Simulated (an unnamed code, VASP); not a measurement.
**Two plane-wave programs on MgSe**

INCAR

```
SYSTEM = MgSe
PREC = Accurate ; ENCUT = 600
EDIFF = 1E-6 ; ISMEAR = 0
SIGMA = 0.01 ; LREAL = .FALSE.
LASPH = .TRUE. ; NELM = 120
ALGO = Normal ; ISIF = 2
LWAVE = .FALSE. ; LCHARG = .FALSE.
GGA = PE ; NBANDS = 11
GGA_COMPAT = .FALSE.
```

KPOINTS

```
regular mesh
0
G
  6 6 6
  0 0 0
```

File POSCAR:

```
MgSe
1.0
    0.0000000000      2.9735414851      2.9735414851
    2.9735414851      0.0000000000      2.9735414851
    2.9735414851      2.9735414851      0.0000000000
Mg Se
1 1
Direct
    0.0000000000      0.0000000000      0.0000000000
    0.2500000000      0.2500000000      0.2500000000
```

Input for the unnamed code:

```yaml
crystal:
  lattice:
    - [0.0, 2.9735414851, 2.9735414851]
    - [2.9735414851, 0.0, 2.9735414851]
    - [2.9735414851, 2.9735414851, 0.0]
  atoms:
    - { symbol: Mg, position: [0.0, 0.0, 0.0] }
    - { symbol: Se, position: [0.25, 0.25, 0.25] }
kpoints:
  mp_grid: { grid: [6, 6, 6] }
hamiltonian:
  xc: pbe
scf:
  occupations: { method: fixed }
output:
  optics:
    e_range: [0, 15]
    de: 0.05
    sigma: 0.1
    bands: { spectra_wanted_up_to: 15 }
    scissors: 0.982
```

Alike in both runs: task single point; functional PBE; k mesh 6 × 6 × 6; no spin polarisation.

|  | VASP | unnamed code |
| --- | --- | --- |
| version | VASP 6.6.1 | unnamed code |
| potentials or method | VASP PAW PBE potentials, release 64 (Mg, Se) | plane waves, PAW |
| plane-wave cutoff (eV) | 600 | 420 |
| occupations | gaussian, width 0.01 eV | fixed |
| valence electrons in the cell | 8 | 26 |

|  | VASP | unnamed code | unnamed code less VASP |
| --- | --- | --- | --- |
| gap on the k mesh at the Fermi level (eV) | 2.64 | 2.65 | +0.007 |

VASP's potentials hold 8 valence electrons a cell and the unnamed code's 26, so a difference there can come from the potentials and not from the codes.

Run times:

|  | unnamed code | VASP |
| --- | --- | --- |
| wall time | 4 s | not given |
| run on | 4 threads | 1 core |
| processor | Arm Neoverse V1 | Intel Xeon 6975P-C (Granite Rapids) |
| launch command | `dft run input.yaml --threads 4 --pin off --max-ram 3686MiB --backend cpu --events-out ev --progress --plain --runs-dir out` | `mpirun -np 1 vasp_std > vasp.out` |

Each run was timed once on a host shared with other jobs, which can slow it. A time includes anything else that the run computed. The unnamed code was a development build. These times show the scale of the cost.
